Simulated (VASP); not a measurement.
# C in VASP: notebook, part 2 of 2

VASP 6.6.1.

## (3) Single point, PBE+D3(BJ) (layers slid over each other)

Contents of INCAR:

```
SYSTEM = C
PREC = Accurate
ENCUT = 520
EDIFF = 1E-7
ISMEAR = 0
SIGMA = 0.1
LREAL = .FALSE.
LASPH = .TRUE.
NELM = 60
ALGO = Normal
ISIF = 2
LWAVE = .FALSE.
LCHARG = .FALSE.
LDIPOL = .TRUE.
IDIPOL = 3
DIPOL = 0.5 0.5 0.345
GGA = PE
IVDW = 12
NBANDS = 16
```

Contents of KPOINTS:

```
regular mesh
0
G
  15 15 1
  0 0 0
```

Contents of POSCAR:

```
C
1.0
    2.4657189589      0.0000000000      0.0000000000
   -1.2328594795      2.1353752570      0.0000000000
    0.0000000000      0.0000000000     17.5000000000
C
4
Direct
    0.3333333333      0.6666666667      0.2571428571
    0.6666666667      0.3333333333      0.2571428571
    0.3333333333      0.8333333333      0.4320000000
    0.6666666667      0.5000000000      0.4320000000
```

Potentials or basis: VASP PAW PBE potentials, release 64 (C).

The run is started by

```bash
$ cat potpaw_PBE.64/C/POTCAR > POTCAR
$ mpirun -np 1 vasp_std > vasp.out
```

OUTCAR:

```text
SYSTEM = C
   PREC = Accurate
   ENCUT = 520
   EDIFF = 1E-7
   ISMEAR = 0
   LREAL = .FALSE.
   LASPH = .TRUE.
   NELM = 60
   ISIF = 2
   GGA = PE
   IVDW = 12
 IVDW          = 12

 ion  position               nearest neighbor table
   1  0.333  0.667  0.257-   2 1.42   2 1.42   2 1.42
   2  0.667  0.333  0.257-   1 1.42   1 1.42   1 1.42
   3  0.333  0.833  0.432-   4 1.42   4 1.42   4 1.42
   4  0.667  0.500  0.432-   3 1.42   3 1.42   3 1.42

  LATTYP: Found a hexagonal cell.
 ALAT       =     2.4657189589
 C/A-ratio  =     7.0973214270

  Lattice vectors:

 A1 = (   2.4657189589,   0.0000000000,   0.0000000000)
 A2 = (  -1.2328594795,   2.1353752570,   0.0000000000)
 A3 = (   0.0000000000,   0.0000000000,  17.5000000000)

Analysis of symmetry for initial positions (statically):
=====================================================================
 Subroutine PRICEL returns:
 Original cell was already a primitive cell.

 Routine SETGRP: Setting up the symmetry group for a
 hexagonal supercell.

 Subroutine GETGRP returns: Found  4 space group operations
 (whereof  2 operations were pure point group operations)
 out of a pool of 24 trial point group operations.

The static configuration has the point symmetry C_1h.
 The point group associated with its full space group is C_2h.

Analysis of symmetry for dynamics (positions and initial velocities):
=====================================================================
 Subroutine PRICEL returns:
 Original cell was already a primitive cell.

 Routine SETGRP: Setting up the symmetry group for a
 hexagonal supercell.

 Subroutine GETGRP returns: Found  4 space group operations
 (whereof  2 operations were pure point group operations)
 out of a pool of 24 trial point group operations.

The dynamic configuration has the point symmetry C_1h.
 The point group associated with its full space group is C_2h.

 Subroutine INISYM returns: Found  4 space group operations
[... 129 lines left out ...]
   IVDW    =    12    specifies the selected vdW correction
   LEPSILON=     F    determine dielectric tensor
   LRPA    =     F    only Hartree local field effects (RPA)
 non-spin polarized calculation
 Gauss-broadening in eV      SIGMA  =   0.10
  energy-cutoff  :      520.00
  volume of cell :       92.14
 maximum number of plane-waves:      2521
   NGX =  9   NGY =  9   NGZ = 65

 dipolmoment           0.000000      0.000000      0.000278 electrons x Angstroem

 number of electron      15.9999998 magnetization

 dipolmoment           0.000000      0.000000     -0.000000 electrons x Angstroem

 Free energy of the ion-electron system (eV)
  ---------------------------------------------------
  ext. energy  EPLUGINS =         0.00000000
  ---------------------------------------------------
  free energy    TOTEN  =       -36.76703015 eV

  energy without entropy =      -36.76703015  energy(sigma->0) =      -36.76703015

 E-fermi :  -0.9359     XC(G=0):  -4.3682

 val. band max:       -1.3631558844   @ k =   0.3333   0.3333   0.0000
 cond. band min:      -0.3761039728   @ k =   0.3333   0.3333   0.0000
 fundamental gap:      0.9870519116
 Fermi energy:        -0.9358831020

 k-point     1 :       0.0000    0.0000    0.0000
  band No.  band energies     occupation
      1     -20.5363      2.00000
      2     -20.2354      2.00000
      3      -9.2066      2.00000
      4      -7.6910      2.00000
      5      -3.9095      2.00000
      6      -3.9016      2.00000
[... 433 lines left out ...]
      3      -9.6561      2.00000
      4      -9.5219      2.00000
      5      -6.7235      2.00000
      6      -6.6723      2.00000
[... 8 lines left out ...]
     15       7.5045      0.00000
     16       8.6223      0.00000

 [... further k-points ...]

------------------------ aborting loop because EDIFF is reached ----------------------------------------

 vacuum level on the upper side and lower side of the slab       (xc-potential included)        -0.059        -0.060

 Edisp (eV)   -0.50972

 E8    (eV) :    -0.1539

  FORCE on cell =-STRESS in cart. coord.  units (eV):
  Direction    XX          YY          ZZ          XY          YZ          ZX
  --------------------------------------------------------------------------------------
  -------------------------------------------------------------------------------------
  Total      -0.04246    -0.02637     1.10917    -0.01393     0.18555    -0.10713
  in kB      -0.73830    -0.45859    19.28652    -0.24224     3.22636    -1.86274
  external pressure =        6.03 kB  Pullay stress =        0.00 kB

 VOLUME and BASIS-vectors are now :
 -----------------------------------------------------------------------------
  energy-cutoff  :      520.00
  volume of cell :       92.14
      direct lattice vectors                 reciprocal lattice vectors
     2.465718959  0.000000000  0.000000000     0.405561224  0.234150882  0.000000000
    -1.232859480  2.135375257  0.000000000     0.000000000  0.468301764  0.000000000
     0.000000000  0.000000000 17.500000000     0.000000000  0.000000000  0.057142857

 POSITION                                       TOTAL-FORCE (eV/Angst)
 -----------------------------------------------------------------------------------
     -0.00000      1.42358      4.50000         0.019939     -0.028916     -0.185412
      1.23286      0.71179      4.50000         0.015072     -0.031726     -0.185412
     -0.20548      1.77948      7.56000        -0.015072      0.031726      0.185412
      1.02738      1.06769      7.56000        -0.019939      0.028916      0.185412
 -----------------------------------------------------------------------------------
    total drift:                               -0.000000      0.000000     -0.000005

  FREE ENERGIE OF THE ION-ELECTRON SYSTEM (eV)
  ---------------------------------------------------
  free  energy   TOTEN  =       -37.2767541210 eV

  energy  without entropy=      -37.2767541210  energy(sigma->0) =      -37.27675412

 vacuum level on the upper side and lower side of the slab         3.408         3.407
```

OSZICAR:

```text
N       E                     dE             d eps       ncg     rms          rms(c)
DAV:   1     0.888681653182E+02    0.88868E+02   -0.67344E+03  2048   0.812E+02
DAV:   2    -0.304971259073E+02   -0.11937E+03   -0.10640E+03  2864   0.194E+02
DAV:   3    -0.390395488200E+02   -0.85424E+01   -0.84437E+01  2688   0.544E+01
[... 13 lines left out ...]
DAV:  17    -0.367670267967E+02   -0.23167E-04   -0.14704E-06  2216   0.519E-03    0.161E-03
DAV:  18    -0.367670295862E+02   -0.27895E-05   -0.85186E-08  2224   0.152E-03    0.285E-04
DAV:  19    -0.367670300066E+02   -0.42045E-06   -0.11191E-08  1752   0.590E-04    0.823E-05
DAV:  20    -0.367670301445E+02   -0.13785E-06   -0.34450E-09  1744   0.289E-04    0.337E-05
DAV:  21    -0.367670301498E+02   -0.53471E-08   -0.40937E-10  1960   0.123E-04
   1 F= -.37276754E+02 E0= -.37276754E+02  d E =-.144793E-10
```

stdout:

```text
POSCAR found type information on POSCAR C
 POSCAR found :  1 types and       4 ions
 scaLAPACK will be used
 LDA part: xc-table for (Slater+PW92), standard interpolation
 POSCAR, INCAR and KPOINTS ok, starting setup
 FFT: planning ... GRIDC
 FFT: planning ... GRID_SOFT
 FFT: planning ... GRID
 WAVECAR not read
 entering main loop
```

Run time: 59 s. Hardware: 1 thread of Intel Xeon 6975P-C (Granite Rapids), shared host; peak memory 0.23 GiB.

What came out:

| Property | Result |
| --- | --- |
| Free energy | -37.2768 eV |
| Largest force | 0.189 eV/Å |
| Dispersion energy per atom | -0.127 eV |

Forces on the atoms (eV/Å):
```
C    0.020 -0.029 -0.185
C    0.015 -0.032 -0.185
C   -0.015  0.032  0.185
C   -0.020  0.029  0.185
```

Caveat: the cell differs from its parent crystal (layers slid over each other).

## (4) Single point, PBE+D3(BJ) (layers slid over each other)

Contents of INCAR:

```
  ALGO = Normal
  DIPOL = 0.5 0.5 0.345
  EDIFF = 1E-6
  ENCUT = 520
  GGA = PE
  IDIPOL = 3
  ISIF = 2
  ISMEAR = 0
  IVDW = 12
  LASPH = True
  LCHARG = False
  LDIPOL = True
  LREAL = False
  LWAVE = False
  NBANDS = 16
  NELM = 100
  PREC = Accurate
  SIGMA = 0.1
```

Contents of KPOINTS:

```
k-points
0
Gamma
  15 15 1
```

Changes to POSCAR since step 3:

```diff
@@ -10,3 +10,3 @@
     0.6666666667      0.3333333333      0.2571428571
-    0.3333333333      0.8333333333      0.4320000000
-    0.6666666667      0.5000000000      0.4320000000
+    0.5000000000      1.0000000000      0.4320000000
+    0.8333333333      0.6666666667      0.4320000000
```

The run is started by

```bash
$ cat potpaw_PBE.64/C/POTCAR > POTCAR
$ mpirun -np 1 vasp_std > vasp.out
```

Wall time 53 s (1 thread of Intel Xeon 6975P-C (Granite Rapids), shared host); peak memory 0.24 GiB.

The run converged. Its results:

| Item | Value |
| --- | --- |
| Free energy | -37.2994 eV |
| Largest force | 0.157 eV/Å |
| Dispersion energy per atom | -0.127 eV |

Forces in eV/Å, atoms in the order of the input:
```
C    0.000 -0.036 -0.153
C    0.000 -0.037 -0.138
C    0.000  0.037  0.138
C    0.000  0.036  0.153
```

Caveat: the cell differs from its parent crystal (layers slid over each other).

## (5) Summary

| cell | largest force (eV/Å) |
| --- | --- |
| as given, atomic positions A | 0.14 |
| as given, atomic positions B | 0.19 |
| as given, atomic positions C | 0.16 |

Alike in all rows: task single point; level PBE+D3(BJ); potentials or basis VASP PAW PBE potentials, release 64 (C); no spin polarisation; k mesh 15 × 15 × 1; cutoff (eV) 520; smearing gaussian 0.1 eV.

Total energies depend on the potentials used, so only differences within one code and one set of settings carry meaning.
